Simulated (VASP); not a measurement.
# N (P2_13) in VASP: single point with LDA

Aim: the single point of N with LDA.

Program: VASP 6.6.1. These are calculated values, not measurements. Logs are shortened: lines on timing, memory, paths and dates and some standing lists are left out, and cuts for length are marked.

**1. The cell of the first run**

The structure is cubic, space group P2_13 (No. 198). Conventional cell: a = 5.605 Å, b = 5.605 Å, c = 5.605 Å, α = 90.00°, β = 90.00°, γ = 90.00°. Within 5.0 Å of N (site symmetry 3) lie 12 N at 3.79 to 4.16 Å.

**2. Single point, LDA**

The input, INCAR:

```
SYSTEM = N
ALGO = Normal
EDIFF = 1E-6
ENCUT = 600
GGA_COMPAT = .False.
ISIF = 2
ISMEAR = 0
LASPH = .True.
LCHARG = .True.
LELF = .True.
LREAL = .False.
LVHAR = .True.
LWAVE = .False.
NBANDS = 18
NELM = 120
PREC = Accurate
SIGMA = 0.01
```

The input, KPOINTS:

```
k-points
0
Gamma
  2 2 2
  0 0 0
```

The input, POSCAR:

```
N
1.0
    5.6054090000      0.0000000000      0.0000000000
    0.0000000000      5.6054090000      0.0000000000
    0.0000000000      0.0000000000      5.6054090000
N
4
Direct
    0.4767900000      0.9767900000      0.5232100000
    0.9767900000      0.5232100000      0.4767900000
    0.0232100000      0.0232100000      0.0232100000
    0.5232100000      0.4767900000      0.9767900000
```

Potentials or basis: VASP PAW LDA potentials, release 64 (N).

The run is started by

```console
$ cat potpaw_LDA.64/N/POTCAR > POTCAR
$ mpirun -np 1 vasp_std > vasp.out
```

OUTCAR:

```text
SYSTEM = N
   EDIFF = 1E-6
   ENCUT = 600
   ISIF = 2
   ISMEAR = 0
   LASPH = .True.
   LREAL = .False.
   NELM = 120
   PREC = Accurate

 ion  position               nearest neighbor table
   1  0.477  0.977  0.523-
   2  0.977  0.523  0.477-
   3  0.023  0.023  0.023-
   4  0.523  0.477  0.977-

  LATTYP: Found a simple cubic cell.
 ALAT       =     5.6054090000

  Lattice vectors:

 A1 = (   5.6054090000,   0.0000000000,   0.0000000000)
 A2 = (   0.0000000000,   5.6054090000,   0.0000000000)
 A3 = (   0.0000000000,   0.0000000000,   5.6054090000)

Analysis of symmetry for initial positions (statically):
=====================================================================
 Subroutine PRICEL returns:
 Original cell was already a primitive cell.

 Routine SETGRP: Setting up the symmetry group for a
 simple cubic supercell.

 Subroutine GETGRP returns: Found 12 space group operations
 (whereof  3 operations were pure point group operations)
 out of a pool of 48 trial point group operations.

The static configuration has the point symmetry C_3 .
 The point group associated with its full space group is T   .

Analysis of symmetry for dynamics (positions and initial velocities):
=====================================================================
 Subroutine PRICEL returns:
 Original cell was already a primitive cell.

 Routine SETGRP: Setting up the symmetry group for a
 simple cubic supercell.

 Subroutine GETGRP returns: Found 12 space group operations
 (whereof  3 operations were pure point group operations)
 out of a pool of 48 trial point group operations.

The dynamic configuration has the point symmetry C_3 .
 The point group associated with its full space group is T   .

 Subroutine INISYM returns: Found 12 space group operations
 (whereof  3 operations are pure point group operations),
 and found     1 'primitive' translations

----------------------------------------------------------------------------------------

                                     Primitive cell

  volume of cell :     176.1254

  direct lattice vectors                    reciprocal lattice vectors
     5.605409000  0.000000000  0.000000000     0.178399114  0.000000000  0.000000000
     0.000000000  5.605409000  0.000000000     0.000000000  0.178399114  0.000000000
     0.000000000  0.000000000  5.605409000     0.000000000  0.000000000  0.178399114

  length of vectors
     5.605409000  5.605409000  5.605409000     0.178399114  0.178399114  0.178399114

  position of ions in fractional coordinates (direct lattice)
     0.476790000  0.976790000  0.523210000
     0.976790000  0.523210000  0.476790000
     0.023210000  0.023210000  0.023210000
     0.523210000  0.476790000  0.976790000

  ion indices of the primitive-cell ions
   primitive index   ion index
                 1           1
                 2           2
                 3           3
                 4           4

----------------------------------------------------------------------------------------

 KPOINTS: k-points

Automatic generation of k-mesh.
 Grid dimensions read from file:
 generate k-points for:    2    2    2

 Generating k-lattice:

  Cartesian coordinates                     Fractional coordinates (reciprocal lattice)
     0.089199557  0.000000000  0.000000000     0.500000000  0.000000000  0.000000000
     0.000000000  0.089199557  0.000000000     0.000000000  0.500000000  0.000000000
     0.000000000  0.000000000  0.089199557     0.000000000  0.000000000  0.500000000

  Length of vectors
     0.089199557  0.089199557  0.089199557

  Shift w.r.t. Gamma in fractional coordinates (k-lattice)
     0.000000000  0.000000000  0.000000000

 Subroutine IBZKPT returns following result:
 ===========================================

 Found      4 irreducible k-points:

 Following reciprocal coordinates:
            Coordinates               Weight
  0.000000  0.000000  0.000000      1.000000
  0.500000  0.000000  0.000000      3.000000
  0.500000  0.500000  0.000000      3.000000
  0.500000  0.500000  0.500000      1.000000
   k-points           NKPTS =      4   k-points in BZ     NKDIM =      4   number of bands    NBANDS=     18
   number of dos      NEDOS =    301   number of ions     NIONS =      4
   total plane-waves  NPLWV = 110592
   dimension x,y,z NGX =    48 NGY =   48 NGZ =   48
   dimension x,y,z NGXF=    96 NGYF=   96 NGZF=   96
   ions per type =               4
   NGX,Y,Z   is equivalent  to a cutoff of  14.24, 14.24, 14.24 a.u.
   NGXF,Y,Z  is equivalent  to a cutoff of  28.47, 28.47, 28.47 a.u.
 SYSTEM =  N
   PREC   = accura    normal or accurate (medium, high low for compatibility)
   ISTART =      0    job   : 0-new  1-cont  2-samecut
   ICHARG =      2    charge: 1-file 2-atom 10-const
   ISPIN  =      1    spin polarized calculation?
   LNONCOLLINEAR =      F non collinear calculations
   LSORBIT =      F    spin-orbit coupling
   LASPH  =      T    aspherical Exc in radial PAW
   ENCUT  =  600.0 eV  44.10 Ry    6.64 a.u.  11.20 11.20 11.20*2*pi/ulx,y,z
   NELM   =    120;   NELMIN=  2; NELMDL= -5     # of ELM steps
   EDIFF  = 0.1E-05   stopping-criterion for ELM
   LREAL  =      F    real-space projection
[... 7 lines left out ...]
   TEBEG  =    0.0;   TEEND  =   0.0 temperature during run
   PSTRESS=    0.0 pullay stress
   NELECT =      20.0000    total number of electrons
   NUPDOWN=      -1.0000    fix difference up-down
   EMIN   =  10.00;   EMAX   =-10.00  energy-range for DOS
   EFERMI =   0.00;   METHOD = LEGACY
   ISMEAR =     0;   SIGMA  =   0.01  broadening in eV -4-tet -1-fermi 0-gaus
   EFERMI_NEDOS =   21; number of points for ismear=-14 and -15
   IALGO  =     38    algorithm
   IMIX   =      4    mixing-type and parameters
     AMIX     =   0.40;   BMIX     =  1.00
     AMIX_MAG =   1.60;   BMIX_MAG =  1.00
  volume/ion in A,a.u.               =      44.03       297.14
  Fermi-wavevector in a.u.,A,eV,Ry     =   0.792764  1.498108  8.550929  0.628476
  Thomas-Fermi vector in A             =   1.898567
   LORBIT       =      0    0 simple, 1 ext, 2 COOP (PROOUT), +10 PAW based schemes
   GGA     = CA    functional components
   LHFCALC =     F    Hartree Fock is set to
   AEXX    =    0.0000 exact exchange contribution
   IVDW    =     0    specifies the selected vdW correction
   LEPSILON=     F    determine dielectric tensor
   LRPA    =     F    only Hartree local field effects (RPA)
 non-spin polarized calculation
 Gauss-broadening in eV      SIGMA  =   0.01
  energy-cutoff  :      600.00
  volume of cell :      176.13
 maximum number of plane-waves:      5910
 NGX is ok and might be reduce to    48

 number of electron      20.0000000 magnetization

 Free energy of the ion-electron system (eV)
  ---------------------------------------------------
  ext. energy  EPLUGINS =         0.00000000
  ---------------------------------------------------
  free energy    TOTEN  =        -2.76819310 eV

  energy without entropy =       -2.76171934  energy(sigma->0) =       -2.76495622

 E-fermi :  -5.6769     XC(G=0):  -5.6213

 val. band max:       -5.6828842990   @ k =   0.0000   0.0000   0.0000
 cond. band min:      -5.6750697963   @ k =   0.5000   0.5000   0.0000
 fundamental gap:      0.0078145027
 Fermi energy:        -5.6769379724

 k-point     1 :       0.0000    0.0000    0.0000
  band No.  band energies     occupation
      1     -17.0968      2.00000
      2     -16.8766      2.00000
      3     -16.8766      2.00000
      4     -16.8766      2.00000
      5      -6.1713      2.00000
      6      -6.1713      2.00000
[... 10 lines left out ...]
     17       0.5682      0.00000
     18       4.2357      0.00000

 k-point     2 :       0.5000    0.0000    0.0000
  band No.  band energies     occupation
      1     -16.9918      2.00000
      2     -16.9918      2.00000
      3     -16.8712      2.00000
      4     -16.8712      2.00000
      5      -5.9731      2.00000
      6      -5.9731      2.00000
[... 10 lines left out ...]
     17       1.9973      0.00000
     18       1.9973      0.00000

 k-point     3 :       0.5000    0.5000    0.0000
  band No.  band energies     occupation
      1     -16.9529      2.00000
      2     -16.9529      2.00000
      3     -16.9083      2.00000
      4     -16.9083      2.00000
      5      -6.0684      2.00000
      6      -6.0684      2.00000
[... 10 lines left out ...]
     17       3.0900      0.00000
     18       3.0908      0.00000

 k-point     4 :       0.5000    0.5000    0.5000
  band No.  band energies     occupation
      1     -16.9291      2.00000
      2     -16.9291      2.00000
      3     -16.9291      2.00000
      4     -16.9291      2.00000
      5      -6.2671      2.00000
      6      -6.2671      2.00000
[... 10 lines left out ...]
     17       3.8856      0.00000
     18       3.8856      0.00000

------------------------ aborting loop because EDIFF is reached ----------------------------------------

  FORCE on cell =-STRESS in cart. coord.  units (eV):
  Direction    XX          YY          ZZ          XY          YZ          ZX
  --------------------------------------------------------------------------------------
  -------------------------------------------------------------------------------------
  Total       -5.2181136     -5.2181136     -5.2181136     -0.0000000      0.0000000      0.0000000
  in kB      -47.4681375    -47.4681375    -47.4681375     -0.0000000      0.0000000      0.0000000
  external PRESSURE =     -47.4681375 kB  Pullay stress =       0.0000000 kB

 VOLUME and BASIS-vectors are now :
 -----------------------------------------------------------------------------
  energy-cutoff  :      600.00
  volume of cell :      176.13
      direct lattice vectors                 reciprocal lattice vectors
     5.605409000  0.000000000  0.000000000     0.178399114  0.000000000  0.000000000
     0.000000000  5.605409000  0.000000000     0.000000000  0.178399114  0.000000000
     0.000000000  0.000000000  5.605409000     0.000000000  0.000000000  0.178399114

 POSITION                                       TOTAL-FORCE (eV/Angst)
 -----------------------------------------------------------------------------------
      2.67260      5.47531      2.93281        -0.226853     -0.226853      0.226853
      5.47531      2.93281      2.67260        -0.226853      0.226853     -0.226853
      0.13010      0.13010      0.13010         0.226853      0.226853      0.226853
      2.93281      2.67260      5.47531         0.226853     -0.226853     -0.226853
 -----------------------------------------------------------------------------------
    total drift:                               -0.000000     -0.000000     -0.000000

  FREE ENERGIE OF THE ION-ELECTRON SYSTEM (eV)
  ---------------------------------------------------
  free  energy   TOTEN  =        -2.7681931017 eV

  energy  without entropy=       -2.7617193370  energy(sigma->0) =       -2.76495622
```

It took 20 s on 1 thread of Intel Xeon (Emerald Rapids), shared host; peak memory 0.23 GiB.

What came out:

| Property | Result |
| --- | --- |
| Free energy | -2.7682 eV |
| Pressure | -4.7 GPa |
| Largest force | 0.393 eV/Å |
| Band gap on the k mesh | zero (bands 10 and 11 overlap by 0.18 eV) |

Forces on the atoms (eV/Å):
```
N   -0.227 -0.227  0.227
N   -0.227  0.227 -0.227
N    0.227  0.227  0.227
N    0.227 -0.227 -0.227
```

Caveat: the k points lie up to 0.56 Å⁻¹ apart; the nearest neighbours stand farther apart than a usual bond.
